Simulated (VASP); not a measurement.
Set up this calculation in VASP 6.6.1, as the native input.

```
Task                   : single point
Functional             : PBEsol
Potentials or basis    : VASP PAW PBE potentials, release 64 (Ti_sv, O)
Cutoff                 : 520 eV
k mesh                 : 5 × 5 × 4
Occupations            : fermi-dirac, width 0.05 eV
Spin                   : no spin polarisation
Dipole correction      : no
Further INCAR settings : ALGO = Normal; EDIFF = 1e-06; NBANDS = 33
```

The structure of TiO2 lies in POSCAR:

```
TiO2
1.0
    4.5914140000      0.0000000000      0.0000000000
    0.0000000000      4.5914140000      0.0000000000
    0.0000000000      0.0000000000      2.9411390856
Ti O
2 4
Direct
    0.0000000000      0.0000000000      0.0000000000
    0.5000000000      0.5000000000      0.5000000000
    0.3044860000      0.3044860000      0.0000000000
    0.6955140000      0.6955140000      0.0000000000
    0.1955140000      0.8044860000      0.5000000000
    0.8044860000      0.1955140000      0.5000000000
```

These files were run (other wordings do the same):

INCAR

```
SYSTEM = TiO2
PREC     = Accurate       ! precision mode
ENCUT    = 520            ! plane-wave cutoff, eV
EDIFF    = 1E-6           ! SCF threshold, eV
ISMEAR   = -1             ! smearing method
SIGMA    = 0.05           ! smearing width, eV
LREAL    = .FALSE.        ! projectors in reciprocal space
LASPH    = .TRUE.         ! aspherical terms in the spheres
NELM     = 120            ! most SCF steps
ALGO     = Normal         ! electronic algorithm
ISIF     = 2              ! what is computed and relaxed
LWAVE    = .FALSE.        ! write WAVECAR
LCHARG   = .FALSE.        ! write CHGCAR
GGA      = PS             ! functional
NBANDS   = 33             ! bands
GGA_COMPAT= .FALSE.
```

KPOINTS

```
regular mesh
0
G
  5 5 4
  0 0 0
```

Potentials or basis: VASP PAW PBE potentials, release 64 (Ti_sv, O).

The run is started by

```sh
$ cat potpaw_PBE.64/Ti_sv/POTCAR potpaw_PBE.64/O/POTCAR > POTCAR
$ mpirun -np 1 vasp_std > vasp.out
```

Results of the run:

```json
{
  "Pressure": "0.5 GPa",
  "Largest force": "0.029 eV/Å",
  "Band gap on the k mesh": "1.83 eV"
}
```

Caveat: the k points lie up to 0.53 Å⁻¹ apart; the PAW data sets were made with another functional, which shifts forces and pressure a little.

Run time: 36 s on 1 thread of Intel(R) Xeon(R) Processor (Emerald Rapids), with other jobs on the host, peak memory 0.18 GiB.
